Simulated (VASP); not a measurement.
Wanted: the native input for a VASP 6.6.1 run.

* Task: single point
* Functional: r2SCAN
* Potentials or basis: VASP PAW PBE potentials, release 64 (Si, O)
* Cutoff: 520 eV
* k mesh: 6 × 6 × 8
* Occupations: gaussian, width 0.05 eV
* Spin: no spin polarisation
* Dipole correction: no
* Further INCAR settings: ALGO = Normal; EDIFF = 1e-06; NBANDS = 25

Crystal: SiO2.

```
CELL_PARAMETERS angstrom
4.18541 0.00000 0.00000
0.00000 4.18541 0.00000
0.00000 0.00000 2.66874
ATOMIC_POSITIONS crystal
Si 0.50000 0.50000 0.43443
Si 0.00000 0.00000 0.93443
O 0.69389 0.69389 0.00000
O 0.19389 0.80611 0.50000
O 0.30611 0.30611 0.00000
O 0.80611 0.19389 0.50000
```

This cell differs from its parent crystal: all Si atoms moved +0.175 Å, as atom 1 towards its neighbour atom 1 (Si) at 2.669 Å.

One way to write it, as run:

POSCAR

```
SiO2
1.0
    4.1854060871      0.0000000000      0.0000000000
    0.0000000000      4.1854060871      0.0000000000
    0.0000000000      0.0000000000      2.6687449852
Si O
2 4
Direct
    0.5000000000      0.5000000000      0.4344261063
    0.0000000000      0.0000000000     -0.0655738937
    0.6938852015      0.6938852015      0.0000000000
    0.1938852015      0.8061147985      0.5000000000
    0.3061147985      0.3061147985      0.0000000000
    0.8061147985      0.1938852015      0.5000000000
```

INCAR.step1

```
SYSTEM = SiO2
  PREC = Accurate
  ENCUT = 520
  ISMEAR = 0
  SIGMA = 0.05
  LREAL = .False.
  LASPH = .True.
  NELM = 60
  NBANDS = 25
  GGA = PE
  ALGO = Normal
  EDIFF = 1E-4
  LWAVE = .True.
  LCHARG = .False.
```

INCAR.step2

```
SYSTEM = SiO2
  PREC = Accurate
  ENCUT = 520
  EDIFF = 1E-6
  ISMEAR = 0
  SIGMA = 0.05
  LREAL = .False.
  LASPH = .True.
  NELM = 60
  ALGO = Normal
  ISIF = 2
  LWAVE = .False.
  LCHARG = .True.
  METAGGA = R2SCAN
  LMIXTAU = .True.
  LELF = .True.
  LVHAR = .True.
  NBANDS = 25
  ISTART = 1
```

KPOINTS

```
Automatic mesh
0
Gamma
  6 6 8
  0 0 0
```

Potentials or basis: VASP PAW PBE potentials, release 64 (Si, O).

Run with:

```bash
$ cat potpaw_PBE.64/Si/POTCAR potpaw_PBE.64/O/POTCAR > POTCAR
$ cp INCAR.step1 INCAR
$ mpirun -np 1 vasp_std > vasp.out
$ cp INCAR.step2 INCAR
$ mpirun -np 1 vasp_std > vasp.out
```

It gave:

| Property | Result |
| --- | --- |
| Pressure | 9.1 GPa |
| Largest force | 4.368 eV/Å |
| Band gap on the k mesh | 6.29 eV |

Caveat: the cell differs from its parent crystal (all Si atoms moved +0.175 Å, as atom 1 towards its neighbour atom 1 (Si) at 2.669 Å); the stress differs along the axes, from 7 to 13 GPa; the PAW data sets were made with another functional, which shifts forces and pressure a little.

Wall time 100 s on 1 thread of AMD EPYC 9R45 96-Core Processor (Zen 5) (shared host), peak memory 0.15 GiB.
